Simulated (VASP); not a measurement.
# Li16Cu (a cell with a defect) in VASP: single point with PBE

Aim: the single point of Li16Cu (a cell with a defect) with PBE.

All numbers are computed with VASP 6.6.1; they aren't measurements. Logs are shortened: lines on timing, memory, paths and dates and some standing lists are left out, and cuts for length are marked.

### 1 The cell of the first run

The cell holds a defect, 17 atoms: a = 6.980 Å, b = 6.980 Å, c = 6.980 Å, α = 90.00°, β = 90.00°, γ = 90.00°.

### 2 Single point, PBE

INCAR reads:

```
SYSTEM = Li16Cu
ALGO = Normal ; EDIFF = 1E-6
ENCUT = 520 ; GGA = PE
ISIF = 2 ; ISMEAR = 0
LASPH = .True. ; LCHARG = .True.
LELF = .True. ; LREAL = Auto
LVHAR = .True. ; LWAVE = .False.
NBANDS = 44 ; NELM = 80
PREC = Accurate ; SIGMA = 0.15
```

KPOINTS reads:

```
k-points
0
Gamma
  4 4 4
  0 0 0
```

POSCAR reads:

```
Li16Cu
1.0
    6.9800000000      0.0000000000      0.0000000000
    0.0000000000      6.9800000000      0.0000000000
    0.0000000000      0.0000000000      6.9800000000
Li Cu
16 1
Direct
    0.0184884993     -0.0130978768      0.0488162770
    0.4825571632     -0.0100652575      0.0525453974
   -0.0025818476      0.5327397950     -0.0431413171
   -0.0481104863     -0.0172634568      0.5129925748
    0.2479843281      0.3394121399      0.1604763996
    0.5039154380      0.5290488170     -0.0362705795
    0.5440502720     -0.0097128913      0.5026146833
    0.7584254706      0.2624431834      0.2289342190
    0.0127374595      0.4462110028      0.5090855615
    0.2488686462      0.7402418365      0.2827556636
    0.2516515489      0.2114002374      0.7515823839
    0.4890102506      0.4460632800      0.5047706480
    0.7516393934      0.7058170549      0.2599457541
    0.7485660893      0.2280644403      0.7906325468
    0.2538780826      0.7739217837      0.7177457732
    0.7440476907      0.7485757799      0.7490708307
    0.2430646014      0.1003302317      0.3902768836
```

Potentials or basis: VASP PAW PBE potentials, release 64 (Li_sv, Cu).

Run with:

```console
> cat potpaw_PBE.64/Li_sv/POTCAR potpaw_PBE.64/Cu/POTCAR > POTCAR
> mpirun -np 1 vasp_std > vasp.out
```

OUTCAR:

```text
SYSTEM = Li16Cu
   EDIFF = 1E-6
   ENCUT = 520
   GGA = PE
   ISIF = 2
   ISMEAR = 0
   LASPH = .True.
   LREAL = Auto
   NELM = 80
   PREC = Accurate

 ion  position               nearest neighbor table
   1  0.018  0.987  0.049-
   2  0.483  0.990  0.053-
   3  0.997  0.533  0.957-
   4  0.952  0.983  0.513-  17 2.35
   5  0.248  0.339  0.160-  17 2.31
   6  0.504  0.529  0.964-
   7  0.544  0.990  0.503-  17 2.37
   8  0.758  0.262  0.229-
   9  0.013  0.446  0.509-
  10  0.249  0.740  0.283-  17 2.62
  11  0.252  0.211  0.752-  17 2.64
  12  0.489  0.446  0.505-
  13  0.752  0.706  0.260-
  14  0.749  0.228  0.791-
  15  0.254  0.774  0.718-
  16  0.744  0.749  0.749-
  17  0.243  0.100  0.390-   5 2.31   4 2.35   7 2.37  10 2.62  11 2.64

  LATTYP: Found a simple cubic cell.
 ALAT       =     6.9800000000

  Lattice vectors:

 A1 = (   6.9800000000,   0.0000000000,   0.0000000000)
 A2 = (   0.0000000000,   6.9800000000,   0.0000000000)
 A3 = (   0.0000000000,   0.0000000000,   6.9800000000)

Analysis of symmetry for initial positions (statically):
=====================================================================
 Subroutine PRICEL returns:
 Original cell was already a primitive cell.

 Routine SETGRP: Setting up the symmetry group for a
 simple cubic supercell.

 Subroutine GETGRP returns: Found  1 space group operations
 (whereof  1 operations were pure point group operations)
 out of a pool of 48 trial point group operations.

The static configuration has the point symmetry C_1 .

Analysis of symmetry for dynamics (positions and initial velocities):
=====================================================================
 Subroutine PRICEL returns:
 Original cell was already a primitive cell.

 Routine SETGRP: Setting up the symmetry group for a
 simple cubic supercell.

 Subroutine GETGRP returns: Found  1 space group operations
 (whereof  1 operations were pure point group operations)
 out of a pool of 48 trial point group operations.

The dynamic configuration has the point symmetry C_1 .

 Subroutine INISYM returns: Found  1 space group operations
 (whereof  1 operations are pure point group operations),
 and found     1 'primitive' translations

----------------------------------------------------------------------------------------

                                     Primitive cell

  volume of cell :     340.0684

  direct lattice vectors                    reciprocal lattice vectors
     6.980000000  0.000000000  0.000000000     0.143266476  0.000000000  0.000000000
     0.000000000  6.980000000  0.000000000     0.000000000  0.143266476  0.000000000
     0.000000000  0.000000000  6.980000000     0.000000000  0.000000000  0.143266476

  length of vectors
     6.980000000  6.980000000  6.980000000     0.143266476  0.143266476  0.143266476

  position of ions in fractional coordinates (direct lattice)
     0.018488499  0.986902123  0.048816277
     0.482557163  0.989934742  0.052545397
     0.997418152  0.532739795  0.956858683
     0.951889514  0.982736543  0.512992575
     0.247984328  0.339412140  0.160476400
     0.503915438  0.529048817  0.963729421
[... 9 lines left out ...]
     0.744047691  0.748575780  0.749070831
     0.243064601  0.100330232  0.390276884

  ion indices of the primitive-cell ions
   primitive index   ion index
                 1           1
                 2           2
                 3           3
                 4           4
                 5           5
                 6           6
[... 9 lines left out ...]
                16          16
                17          17

----------------------------------------------------------------------------------------

 KPOINTS: k-points

Automatic generation of k-mesh.
 Grid dimensions read from file:
 generate k-points for:    4    4    4

 Generating k-lattice:

  Cartesian coordinates                     Fractional coordinates (reciprocal lattice)
     0.035816619  0.000000000  0.000000000     0.250000000  0.000000000  0.000000000
     0.000000000  0.035816619  0.000000000     0.000000000  0.250000000  0.000000000
     0.000000000  0.000000000  0.035816619     0.000000000  0.000000000  0.250000000

  Length of vectors
     0.035816619  0.035816619  0.035816619

  Shift w.r.t. Gamma in fractional coordinates (k-lattice)
     0.000000000  0.000000000  0.000000000

 Subroutine IBZKPT returns following result:
 ===========================================

 Found     36 irreducible k-points:

 Following reciprocal coordinates:
            Coordinates               Weight
  0.000000  0.000000  0.000000      1.000000
  0.250000  0.000000  0.000000      2.000000
  0.000000  0.250000  0.000000      2.000000
  0.000000  0.000000  0.250000      2.000000
  0.500000  0.000000  0.000000      1.000000
  0.000000  0.500000  0.000000      1.000000
[... 16 lines left out ...]
  0.250000  0.250000  0.250000      2.000000
 -0.250000  0.250000  0.250000      2.000000
 [... further k-points ...]
   k-points           NKPTS =     36   k-points in BZ     NKDIM =     36   number of bands    NBANDS=     44
   number of dos      NEDOS =    301   number of ions     NIONS =     17
   total plane-waves  NPLWV = 157464
   dimension x,y,z NGX =    54 NGY =   54 NGZ =   54
   dimension x,y,z NGXF=   108 NGYF=  108 NGZF=  108
   ions per type =              16   1
   NGX,Y,Z   is equivalent  to a cutoff of  12.86, 12.86, 12.86 a.u.
   NGXF,Y,Z  is equivalent  to a cutoff of  25.72, 25.72, 25.72 a.u.
 SYSTEM =  Li16Cu
   PREC   = accura    normal or accurate (medium, high low for compatibility)
   ISTART =      0    job   : 0-new  1-cont  2-samecut
   ICHARG =      2    charge: 1-file 2-atom 10-const
   ISPIN  =      1    spin polarized calculation?
   LNONCOLLINEAR =      F non collinear calculations
   LSORBIT =      F    spin-orbit coupling
   LASPH  =      T    aspherical Exc in radial PAW
   ENCUT  =  520.0 eV  38.22 Ry    6.18 a.u.  12.98 12.98 12.98*2*pi/ulx,y,z
   NELM   =     80;   NELMIN=  2; NELMDL= -5     # of ELM steps
   EDIFF  = 0.1E-05   stopping-criterion for ELM
   LREAL  =      T    real-space projection
   EDIFFG = 0.1E-04   stopping-criterion for IOM
   NSW    =      0    number of steps for IOM
   IBRION =     -1    ionic relax: 0-MD 1-quasi-New 2-CG
   NFREE  =      0    steps in history (QN), initial steepest desc. (CG)
   ISIF   =      2    stress and relaxation
   ISYM   =      2    0-nonsym 1-usesym 2-fastsym
   POTIM  = 0.5000    time-step for ionic-motion
   TEBEG  =    0.0;   TEEND  =   0.0 temperature during run
   PSTRESS=    0.0 pullay stress
   NELECT =      59.0000    total number of electrons
   NUPDOWN=      -1.0000    fix difference up-down
   EMIN   =  10.00;   EMAX   =-10.00  energy-range for DOS
   EFERMI =   0.00;   METHOD = LEGACY
   ISMEAR =     0;   SIGMA  =   0.15  broadening in eV -4-tet -1-fermi 0-gaus
   EFERMI_NEDOS =   21; number of points for ismear=-14 and -15
   IALGO  =     38    algorithm
   IMIX   =      4    mixing-type and parameters
     AMIX     =   0.40;   BMIX     =  1.00
     AMIX_MAG =   1.60;   BMIX_MAG =  1.00
  volume/ion in A,a.u.               =      20.00       134.99
  Fermi-wavevector in a.u.,A,eV,Ry     =   0.913069  1.725449 11.343099  0.833694
  Thomas-Fermi vector in A             =   2.037537
   LORBIT       =      0    0 simple, 1 ext, 2 COOP (PROOUT), +10 PAW based schemes
   GGA     = PE    functional components
   LHFCALC =     F    Hartree Fock is set to
   AEXX    =    0.0000 exact exchange contribution
   IVDW    =     0    specifies the selected vdW correction
   LEPSILON=     F    determine dielectric tensor
   LRPA    =     F    only Hartree local field effects (RPA)
 non-spin polarized calculation
 Gauss-broadening in eV      SIGMA  =   0.15
  energy-cutoff  :      520.00
  volume of cell :      340.07
 maximum number of plane-waves:      9183
 NGX is ok and might be reduce to    54

 number of electron      58.9999993 magnetization

 Free energy of the ion-electron system (eV)
  ---------------------------------------------------
  ext. energy  EPLUGINS =         0.00000000
  ---------------------------------------------------
  free energy    TOTEN  =       -33.59490625 eV

  energy without entropy =      -33.49939413  energy(sigma->0) =      -33.54715019

 E-fermi :   0.8412     XC(G=0):  -7.2119

 val. band max:        0.8110498459   @ k =   0.2500   0.0000   0.0000
 cond. band min:       0.8445200561   @ k =   0.5000   0.5000   0.0000
 fundamental gap:      0.0334702102
 Fermi energy:         0.8411772956

 k-point     1 :       0.0000    0.0000    0.0000
  band No.  band energies     occupation
      1     -45.9003      2.00000
      2     -45.8307      2.00000
      3     -45.8238      2.00000
      4     -45.8143      2.00000
      5     -45.8100      2.00000
      6     -45.7986      2.00000
[... 33 lines left out ...]
     40       3.6881      0.00000
     41       3.8288      0.00000

 k-point     2 :       0.2500    0.0000    0.0000
  band No.  band energies     occupation
      1     -45.9003      2.00000
      2     -45.8307      2.00000
      3     -45.8239      2.00000
      4     -45.8142      2.00000
      5     -45.8101      2.00000
      6     -45.7987      2.00000
[... 33 lines left out ...]
     40       3.8807      0.00000
     41       4.0932      0.00000

 k-point     3 :       0.0000    0.2500    0.0000
  band No.  band energies     occupation
      1     -45.9003      2.00000
      2     -45.8307      2.00000
      3     -45.8239      2.00000
      4     -45.8143      2.00000
      5     -45.8100      2.00000
      6     -45.7987      2.00000
[... 875 lines left out ...]
      2     -45.8307      2.00000
      3     -45.8239      2.00000
      4     -45.8143      2.00000
      5     -45.8101      2.00000
      6     -45.7987      2.00000
[... 33 lines left out ...]
     40       3.9167      0.00000
     41       4.4839      0.00000

 k-point    24 :      -0.2500    0.2500    0.2500
  band No.  band energies     occupation
      1     -45.9003      2.00000
      2     -45.8307      2.00000
      3     -45.8239      2.00000
      4     -45.8143      2.00000
      5     -45.8101      2.00000
      6     -45.7987      2.00000
[... 33 lines left out ...]
     40       3.9242      0.00000
     41       4.4538      0.00000

 [... further k-points ...]

 [bands above 41 left out]

------------------------ aborting loop because EDIFF is reached ----------------------------------------

  FORCE on cell =-STRESS in cart. coord.  units (eV):
  Direction    XX          YY          ZZ          XY          YZ          ZX
  --------------------------------------------------------------------------------------
  -------------------------------------------------------------------------------------
  Total       -0.2850684     -0.6144439     -0.5594988      0.1136666     -1.7822834     -0.1112399
  in kB       -1.3430538     -2.8948534     -2.6359883      0.5355219     -8.3969406     -0.5240888
  external PRESSURE =      -2.2912985 kB  Pullay stress =       0.0000000 kB

 VOLUME and BASIS-vectors are now :
 -----------------------------------------------------------------------------
  energy-cutoff  :      520.00
  volume of cell :      340.07
      direct lattice vectors                 reciprocal lattice vectors
     6.980000000  0.000000000  0.000000000     0.143266476  0.000000000  0.000000000
     0.000000000  6.980000000  0.000000000     0.000000000  0.143266476  0.000000000
     0.000000000  0.000000000  6.980000000     0.000000000  0.000000000  0.143266476

 POSITION                                       TOTAL-FORCE (eV/Angst)
 -----------------------------------------------------------------------------------
      0.12905      6.88858      0.34074        -0.025795     -0.002543     -0.022907
      3.36825      6.90974      0.36677         0.022372      0.000586     -0.020801
      6.96198      3.71852      6.67887        -0.018123      0.012575     -0.007746
      6.64419      6.85950      3.58069        -0.007817     -0.010323      0.003271
      1.73093      2.36910      1.12013        -0.007378     -0.025386      0.004897
      3.51733      3.69276      6.72683         0.018974      0.005763     -0.003367
[... 9 lines left out ...]
      5.19345      5.22506      5.22851        -0.009621     -0.000811      0.005448
      1.69659      0.70031      2.72413         0.004219      0.024337     -0.022956
 -----------------------------------------------------------------------------------
    total drift:                               -0.002556     -0.008043      0.005077

  FREE ENERGIE OF THE ION-ELECTRON SYSTEM (eV)
  ---------------------------------------------------
  free  energy   TOTEN  =       -33.5949062487 eV

  energy  without entropy=      -33.4993941303  energy(sigma->0) =      -33.54715019
```

It took 8.2 min on 1 thread of Intel Xeon 6975P-C (Granite Rapids), shared host; peak memory 0.57 GiB.

What came out:

```yaml
Free_energy: -33.5949 eV
Largest_force: 0.035 eV/Å
Band_gap_on_the_k_mesh: zero (an odd number of electrons rules out a gap without spin polarisation)
```

Forces on the atoms (eV/Å):
```
Li  -0.026 -0.003 -0.023
Li   0.022  0.001 -0.021
Li  -0.018  0.013 -0.008
Li  -0.008 -0.010  0.003
Li  -0.007 -0.025  0.005
Li   0.019  0.006 -0.003
Li   0.015 -0.006 -0.006
Li   0.002  0.005  0.013
Li  -0.013  0.007  0.002
Li   0.001 -0.009  0.014
Li   0.000 -0.005  0.013
Li   0.010  0.002 -0.005
Li   0.001  0.002  0.012
Li   0.002  0.001  0.002
Li   0.003 -0.001  0.018
Li  -0.010 -0.001  0.005
Cu   0.004  0.024 -0.023
```

Levels at points of the mesh, in eV from the Fermi level:
```tsv
k point	band 25	band 26	band 27	band 28	band 29	band 30	band 31	band 32	band 33	band 34
(0.00, 0.00, 0.00)	-1.30	-1.30	-1.15	-1.11	-0.12	-0.04	0.23	0.30	0.37	0.41
(0.50, 0.00, 0.00)	-0.85	-0.84	-0.78	-0.69	-0.62	-0.58	-0.57	0.66	0.93	1.00
(0.00, 0.50, 0.00)	-0.88	-0.86	-0.75	-0.70	-0.64	-0.60	-0.59	0.74	0.83	0.96
(0.00, 0.00, 0.50)	-0.89	-0.87	-0.75	-0.70	-0.64	-0.60	-0.60	0.75	0.82	0.97
(0.50, 0.50, 0.00)	-2.27	-0.79	-0.45	-0.23	-0.22	-0.16	-0.05	0.00	0.06	1.39
(0.00, 0.50, 0.50)	-2.30	-0.86	-0.39	-0.27	-0.26	-0.16	0.05	0.07	0.09	1.23
(0.50, 0.00, 0.50)	-2.27	-0.80	-0.45	-0.25	-0.21	-0.16	-0.05	0.02	0.06	1.37
(0.50, 0.50, 0.50)	-1.91	-1.80	-1.77	-1.75	-1.68	1.55	1.61	1.66	2.23	2.24
```

Caveat: the cutoff is under 1.25 times the usual one of these potentials, so pressure, stress and relaxed cells hold a basis-set (Pulay) error.

The gap in the log of VASP goes by the Fermi energy; the results here count the filled bands.